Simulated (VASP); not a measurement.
# TiSi3O8 (Cm) in VASP: single point with r2SCAN

Aim: the single point of TiSi3O8 with r2SCAN.

Everything below comes from runs of VASP 6.6.1. Logs are shortened: lines on timing, memory, paths and dates and some standing lists are left out, and cuts for length are marked.

## (1) The cell of the first run

It takes space group Cm (No. 8, monoclinic). Conventional cell: a = 9.469 Å, b = 3.557 Å, c = 7.107 Å, α = 90.00°, β = 111.78°, γ = 90.00°. Ti (site symmetry m) has 6 O at 1.85 to 1.98 Å within 2.5 Å. Si (site symmetry m) has 6 O at 1.78 to 1.82 Å within 2.4 Å. Within 2.3 Å of Si (site symmetry m) lie 6 O at 1.75 to 1.82 Å. Si (site symmetry m) has 6 O at 1.71 to 1.80 Å within 2.3 Å. O (site symmetry m) has 3 Si at 1.78 to 1.82 Å and 2 O at 2.26 Å within 2.4 Å. Within 2.8 Å of O (site symmetry m) lie 2 Si at 1.80 to 1.81 Å and 1 Ti at 1.96 Å and 8 O at 2.31 to 2.79 Å. Within 2.4 Å of O (site symmetry m) lie 2 Si at 1.75 to 1.79 Å and 1 Ti at 1.90 Å and 2 O at 2.20 to 2.31 Å. Within 2.4 Å of O (site symmetry m) lie 3 Si at 1.80 to 1.82 Å and 2 O at 2.26 Å.

## (2) Single point, r2SCAN

The input, POSCAR:

```
TiSi3O8
1.0
    4.7342925510     -1.7785319890     -0.0357221839
    4.7342925510      1.7785319890     -0.0357221839
   -2.5866753214      0.0000000000      6.6192356500
Ti Si O
1 3 8
Direct
   -0.0060665973     -0.0060665973      0.0006202434
    0.2598398707      0.2598398707      0.3797777250
    0.0074967148      0.0074967148      0.5015821975
    0.2401344430      0.2401344430      0.8697667505
    0.4620501424      0.4620501424      0.4791018725
    0.2170074875      0.2170074875      0.1094216926
    0.0564265708      0.0564265708      0.2871596136
    0.8032828642      0.8032828642      0.3993837312
    0.4350335949      0.4350335949      0.9682853806
    0.2125862367      0.2125862367      0.6061445081
    0.0434589208      0.0434589208      0.7623325375
    0.7687497513      0.7687497513      0.8864237476
```

The input, INCAR.step1:

```
SYSTEM = TiSi3O8
PREC = Accurate
ENCUT = 520
ISMEAR = 0
SIGMA = 0.01
LREAL = .FALSE.
LASPH = .TRUE.
NELM = 80
NBANDS = 48
GGA = PE
ALGO = Normal
EDIFF = 1E-4
LWAVE = .TRUE.
LCHARG = .FALSE.
```

The input, INCAR.step2:

```
SYSTEM = TiSi3O8
PREC = Accurate
ENCUT = 520
EDIFF = 1E-6
ISMEAR = 0
SIGMA = 0.01
LREAL = .FALSE.
LASPH = .TRUE.
NELM = 80
ALGO = Normal
ISIF = 2
LWAVE = .FALSE.
LCHARG = .FALSE.
METAGGA = R2SCAN
LMIXTAU = .TRUE.
NBANDS = 48
ISTART = 1
```

The input, KPOINTS:

```
regular mesh
0
G
  8 8 4
  0 0 0
```

Potentials or basis: VASP PAW PBE potentials, release 64 (Ti_sv, Si, O).

Command:

```
> cat potpaw_PBE.64/Ti_sv/POTCAR potpaw_PBE.64/Si/POTCAR potpaw_PBE.64/O/POTCAR > POTCAR
> cp INCAR.step1 INCAR
> mpirun -np 1 vasp_std > vasp.out
> cp INCAR.step2 INCAR
> mpirun -np 1 vasp_std > vasp.out
```

OUTCAR:

```text
SYSTEM = TiSi3O8
   PREC = Accurate
   ENCUT = 520
   EDIFF = 1E-6
   ISMEAR = 0
   LREAL = .FALSE.
   LASPH = .TRUE.
   NELM = 80
   ISIF = 2
   METAGGA = R2SCAN
   ISTART = 1

 ion  position               nearest neighbor table
   1  0.994  0.994  0.001-   9 1.85   9 1.85   7 1.90  11 1.92   6 1.96  12 1.98   4 2.81   4 2.85
                             4 2.85   2 2.93
   2  0.260  0.260  0.380-   5 1.78   7 1.79   6 1.81   8 1.82   8 1.82  10 1.82   3 2.81   3 2.81
                             3 2.83   1 2.93
   3  0.007  0.007  0.502-   7 1.75  11 1.76   8 1.80  10 1.80   5 1.82   5 1.82   4 2.72   2 2.81
                             2 2.81   2 2.83
   4  0.240  0.240  0.870-   9 1.71  11 1.73  10 1.79   6 1.80  12 1.80  12 1.80   3 2.72   1 2.81
                             1 2.85   1 2.85
   5  0.462  0.462  0.479-   2 1.78   3 1.82   3 1.82
   6  0.217  0.217  0.109-   4 1.80   2 1.81   1 1.96
   7  0.056  0.056  0.287-   3 1.75   2 1.79   1 1.90
   8  0.803  0.803  0.399-   3 1.80   2 1.82   2 1.82
   9  0.435  0.435  0.968-   4 1.71   1 1.85   1 1.85
  10  0.213  0.213  0.606-   4 1.79   3 1.80   2 1.82
  11  0.043  0.043  0.762-   4 1.73   3 1.76   1 1.92
  12  0.769  0.769  0.886-   4 1.80   4 1.80   1 1.98

  LATTYP: Found a base centered monoclinic cell.
 ALAT       =     9.4688546367
 B/A-ratio  =     0.3756593711
 C/A-ratio  =     0.7505341682
 COS(beta)  =    -0.3709943458

  Lattice vectors:

 A1 = (   4.7342925510,  -1.7785319890,  -0.0357221839)
 A2 = (   4.7342925510,   1.7785319890,  -0.0357221839)
 A3 = (  -2.5866753214,   0.0000000000,   6.6192356500)

Analysis of symmetry for initial positions (statically):
=====================================================================
 Subroutine PRICEL returns:
 Original cell was already a primitive cell.

 Routine SETGRP: Setting up the symmetry group for a
 base centered monoclinic supercell.

 Subroutine GETGRP returns: Found  2 space group operations
 (whereof  2 operations were pure point group operations)
 out of a pool of  4 trial point group operations.

The static configuration has the point symmetry C_1h.

Analysis of symmetry for dynamics (positions and initial velocities):
=====================================================================
 Subroutine PRICEL returns:
 Original cell was already a primitive cell.

 Routine SETGRP: Setting up the symmetry group for a
 base centered monoclinic supercell.

 Subroutine GETGRP returns: Found  2 space group operations
 (whereof  2 operations were pure point group operations)
 out of a pool of  4 trial point group operations.

The dynamic configuration has the point symmetry C_1h.

 Subroutine INISYM returns: Found  2 space group operations
 (whereof  2 operations are pure point group operations),
 and found     1 'primitive' translations

----------------------------------------------------------------------------------------

                                     Primitive cell

  volume of cell :     111.1405

  direct lattice vectors                    reciprocal lattice vectors
     4.734292551 -1.778531989 -0.035722184     0.105924731 -0.281130732  0.041393433
     4.734292551  1.778531989 -0.035722184     0.105924731  0.281130732  0.041393433
    -2.586675321  0.000000000  6.619235650     0.001143293  0.000000000  0.151521623

  length of vectors
     5.057467555  5.057467555  7.106698939     0.303262186  0.303262186  0.151525936

  position of ions in fractional coordinates (direct lattice)
     0.993933403  0.993933403  0.000620243
     0.259839871  0.259839871  0.379777725
     0.007496715  0.007496715  0.501582197
     0.240134443  0.240134443  0.869766750
     0.462050142  0.462050142  0.479101873
     0.217007487  0.217007487  0.109421693
     0.056426571  0.056426571  0.287159614
     0.803282864  0.803282864  0.399383731
     0.435033595  0.435033595  0.968285381
     0.212586237  0.212586237  0.606144508
     0.043458921  0.043458921  0.762332538
     0.768749751  0.768749751  0.886423748

  ion indices of the primitive-cell ions
   primitive index   ion index
                 1           1
                 2           2
                 3           3
                 4           4
                 5           5
                 6           6
                 7           7
                 8           8
                 9           9
                10          10
                11          11
                12          12

----------------------------------------------------------------------------------------

 KPOINTS: regular mesh

Automatic generation of k-mesh.
 Grid dimensions read from file:
 generate k-points for:    8    8    4

 Generating k-lattice:

  Cartesian coordinates                     Fractional coordinates (reciprocal lattice)
     0.013240591 -0.035141342  0.005174179     0.125000000  0.000000000  0.000000000
     0.013240591  0.035141342  0.005174179     0.000000000  0.125000000  0.000000000
     0.000285823  0.000000000  0.037880406     0.000000000  0.000000000  0.250000000

  Length of vectors
     0.037907773  0.037907773  0.037881484

  Shift w.r.t. Gamma in fractional coordinates (k-lattice)
     0.000000000  0.000000000  0.000000000

 Subroutine IBZKPT returns following result:
 ===========================================

 Found     78 irreducible k-points:

 Following reciprocal coordinates:
            Coordinates               Weight
  0.000000  0.000000  0.000000      1.000000
  0.125000  0.000000  0.000000      4.000000
  0.250000  0.000000  0.000000      4.000000
  0.375000  0.000000  0.000000      4.000000
  0.500000  0.000000  0.000000      2.000000
  0.125000  0.125000  0.000000      2.000000
[... 16 lines left out ...]
  0.125000  0.000000  0.250000      4.000000
  0.250000  0.000000  0.250000      4.000000
 [... further k-points ...]
   k-points           NKPTS =     78   k-points in BZ     NKDIM =     78   number of bands    NBANDS=     48
   number of dos      NEDOS =    301   number of ions     NIONS =     12
   total plane-waves  NPLWV =  86400
   dimension x,y,z NGX =    40 NGY =   40 NGZ =   54
   dimension x,y,z NGXF=    80 NGYF=   80 NGZF=  108
   ions per type =               1   3   8
   NGX,Y,Z   is equivalent  to a cutoff of  13.15, 13.15, 12.63 a.u.
   NGXF,Y,Z  is equivalent  to a cutoff of  26.30, 26.30, 25.26 a.u.
 SYSTEM =  TiSi3O8
   PREC   = accura    normal or accurate (medium, high low for compatibility)
   ISTART =      1    job   : 0-new  1-cont  2-samecut
   ICHARG =      0    charge: 1-file 2-atom 10-const
   ISPIN  =      1    spin polarized calculation?
   LNONCOLLINEAR =      F non collinear calculations
   LSORBIT =      F    spin-orbit coupling
   LASPH  =      T    aspherical Exc in radial PAW
   ENCUT  =  520.0 eV  38.22 Ry    6.18 a.u.   9.40  9.40 13.21*2*pi/ulx,y,z
   NELM   =     80;   NELMIN=  2; NELMDL=  0     # of ELM steps
   EDIFF  = 0.1E-05   stopping-criterion for ELM
   LREAL  =      F    real-space projection
   EDIFFG = 0.1E-04   stopping-criterion for IOM
   NSW    =      0    number of steps for IOM
   IBRION =     -1    ionic relax: 0-MD 1-quasi-New 2-CG
   NFREE  =      0    steps in history (QN), initial steepest desc. (CG)
   ISIF   =      2    stress and relaxation
   ISYM   =      2    0-nonsym 1-usesym 2-fastsym
   POTIM  = 0.5000    time-step for ionic-motion
   TEBEG  =    0.0;   TEEND  =   0.0 temperature during run
   PSTRESS=    0.0 pullay stress
   NELECT =      72.0000    total number of electrons
   NUPDOWN=      -1.0000    fix difference up-down
   EMIN   =  10.00;   EMAX   =-10.00  energy-range for DOS
   EFERMI =   0.00;   METHOD = LEGACY
   ISMEAR =     0;   SIGMA  =   0.01  broadening in eV -4-tet -1-fermi 0-gaus
   EFERMI_NEDOS =   21; number of points for ismear=-14 and -15
   IALGO  =     38    algorithm
   IMIX   =      4    mixing-type and parameters
     AMIX     =   0.40;   BMIX     =  1.00
     AMIX_MAG =   1.60;   BMIX_MAG =  1.00
  volume/ion in A,a.u.               =       9.26        62.50
  Fermi-wavevector in a.u.,A,eV,Ry     =   1.416538  2.676869 27.301183  2.006580
  Thomas-Fermi vector in A             =   2.537862
   LORBIT       =      0    0 simple, 1 ext, 2 COOP (PROOUT), +10 PAW based schemes
   METAGGA = R2SCAN    functional components
   LHFCALC =     F    Hartree Fock is set to
   AEXX    =    0.0000 exact exchange contribution
   IVDW    =     0    specifies the selected vdW correction
   LEPSILON=     F    determine dielectric tensor
   LRPA    =     F    only Hartree local field effects (RPA)
 non-spin polarized calculation
 Gauss-broadening in eV      SIGMA  =   0.01
  energy-cutoff  :      520.00
  volume of cell :      111.14
 maximum number of plane-waves:      3015
 NGX is ok and might be reduce to    40

 number of electron      72.0000004 magnetization

 Free energy of the ion-electron system (eV)
  ---------------------------------------------------
  ext. energy  EPLUGINS =         0.00000000
  ---------------------------------------------------
  free energy    TOTEN  =      -121.83378862 eV

  energy without entropy =     -121.83378862  energy(sigma->0) =     -121.83378862

 E-fermi :   5.1820     XC(G=0): -11.9584

 val. band max:        5.0757829753   @ k =  -0.2500   0.2500   0.0000
 cond. band min:       8.3591138580   @ k =   0.0000   0.0000   0.0000
 fundamental gap:      3.2833308827
 Fermi energy:         5.1819992665

 k-point     1 :       0.0000    0.0000    0.0000
  band No.  band energies     occupation
      1     -53.6433      2.00000
      2     -28.9285      2.00000
      3     -28.9166      2.00000
      4     -28.9125      2.00000
      5     -16.8571      2.00000
      6     -15.5284      2.00000
[... 40 lines left out ...]
     47      17.4337      0.00000
     48      17.8724      0.00000

 k-point     2 :       0.1250    0.0000    0.0000
  band No.  band energies     occupation
      1     -53.6424      2.00000
      2     -28.9519      2.00000
      3     -28.9238      2.00000
      4     -28.9078      2.00000
      5     -16.7430      2.00000
      6     -15.4244      2.00000
[... 40 lines left out ...]
     47      17.1948      0.00000
     48      17.7800      0.00000

 k-point     3 :       0.2500    0.0000    0.0000
  band No.  band energies     occupation
      1     -53.6402      2.00000
      2     -29.0192      2.00000
      3     -28.9220      2.00000
      4     -28.9041      2.00000
      5     -16.4280      2.00000
      6     -15.1555      2.00000
[... 40 lines left out ...]
     47      16.8541      0.00000
     48      17.6368      0.00000

 k-point     4 :       0.3750    0.0000    0.0000
  band No.  band energies     occupation
      1     -53.6379      2.00000
      2     -29.0851      2.00000
      3     -28.9198      2.00000
      4     -28.9009      2.00000
      5     -16.0203      2.00000
      6     -14.8406      2.00000
[... 958 lines left out ...]
     47      17.7031      0.00000
     48      17.8666      0.00000

 k-point    23 :       0.1250    0.0000    0.2500
  band No.  band energies     occupation
      1     -53.6424      2.00000
      2     -28.9519      2.00000
      3     -28.9238      2.00000
      4     -28.9079      2.00000
      5     -16.6432      2.00000
      6     -15.6515      2.00000
[... 40 lines left out ...]
     47      17.6366      0.00000
     48      17.7990      0.00000

 k-point    24 :       0.2500    0.0000    0.2500
  band No.  band energies     occupation
      1     -53.6402      2.00000
      2     -29.0192      2.00000
      3     -28.9221      2.00000
      4     -28.9042      2.00000
      5     -16.3157      2.00000
      6     -15.4010      2.00000
[... 40 lines left out ...]
     47      17.1753      0.00000
     48      17.8583      0.00000

 [... further k-points ...]
[... 5 lines left out ...]
  --------------------------------------------------------------------------------------
  -------------------------------------------------------------------------------------
  Total        0.6524190      0.4394078      0.4282774      0.0000000      0.0000000      0.1263526
  in kB        9.4051342      6.3344101      6.1739566      0.0000000      0.0000000      1.8214731
  external PRESSURE =       7.3045003 kB  Pullay stress =       0.0000000 kB

 VOLUME and BASIS-vectors are now :
 -----------------------------------------------------------------------------
  energy-cutoff  :      520.00
  volume of cell :      111.14
      direct lattice vectors                 reciprocal lattice vectors
     4.734292551 -1.778531989 -0.035722184     0.105924731 -0.281130732  0.041393433
     4.734292551  1.778531989 -0.035722184     0.105924731  0.281130732  0.041393433
    -2.586675321  0.000000000  6.619235650     0.001143293  0.000000000  0.151521623

 POSITION                                       TOTAL-FORCE (eV/Angst)
 -----------------------------------------------------------------------------------
      9.40954      0.00000     -0.06691         0.010665      0.000000     -0.007125
      1.47795      0.00000      2.49527        -0.011515      0.000000      0.001435
     -1.22645      0.00000      3.31956        -0.009839      0.000000     -0.003985
      0.02393      0.00000      5.74003         0.002948      0.000000      0.000645
      3.13568      0.00000      3.13828         0.011801      0.000000      0.003893
      1.77172      0.00000      0.70878         0.036470      0.000000      0.017018
     -0.20851      0.00000      1.89675        -0.013901      0.000000      0.058302
      6.57288      0.00000      2.58622        -0.005797      0.000000     -0.002826
      1.61451      0.00000      6.37823        -0.002382      0.000000      0.000419
      0.44499      0.00000      3.99703         0.007895      0.000000     -0.001608
     -1.56041      0.00000      5.04295         0.009214      0.000000     -0.054747
      4.98608      0.00000      5.81252        -0.035560      0.000000     -0.011421
 -----------------------------------------------------------------------------------
    total drift:                               -0.000654      0.000000     -0.005665

  FREE ENERGIE OF THE ION-ELECTRON SYSTEM (eV)
  ---------------------------------------------------
  free  energy   TOTEN  =      -121.8337886172 eV

  energy  without entropy=     -121.8337886172  energy(sigma->0) =     -121.83378862
```

Wall time 69 min (1 thread of Intel Xeon 8259CL, shared host); peak memory 0.53 GiB.

Results:

```
Free energy            : -121.8338 eV
Pressure               : 0.7 GPa
Largest force          : 0.060 eV/Å
Band gap on the k mesh : 3.28 eV (least direct gap 3.51 eV)
```

Forces on the atoms (eV/Å):
```
Ti   0.011  0.000 -0.007
Si  -0.012  0.000  0.001
Si  -0.010  0.000 -0.004
Si   0.003  0.000  0.001
O    0.012  0.000  0.004
O    0.036  0.000  0.017
O   -0.014  0.000  0.058
O   -0.006  0.000 -0.003
O   -0.002  0.000  0.000
O    0.008  0.000 -0.002
O    0.009  0.000 -0.055
O   -0.036  0.000 -0.011
```

Stress tensor (GPa, compression positive):
```
0.94 0.00 0.18
0.00 0.63 0.00
0.18 0.00 0.62
```

Levels at points of the mesh, in eV from the valence-band top:
```csv
k point,band 34,band 35,band 36,band 37,band 38,band 39
"(0.00, 0.00, 0.00)",-0.96,-0.72,-0.70,3.28,3.86,4.85
"(0.50, 0.00, 0.00)",-1.35,-0.38,-0.04,3.51,3.71,4.63
"(0.50, 0.50, 0.00)",-1.10,-0.54,-0.51,3.30,3.90,4.88
"(0.00, 0.00, 0.50)",-1.16,-0.97,-0.85,3.39,3.83,4.84
"(0.50, 0.00, 0.50)",-0.79,-0.55,-0.19,3.52,3.68,4.61
"(0.50, 0.50, 0.50)",-1.07,-0.94,-0.85,3.34,3.74,4.87
```

Caveat: the PAW data sets were made with another functional, which shifts forces and pressure a little. A k mesh can miss the band edges.
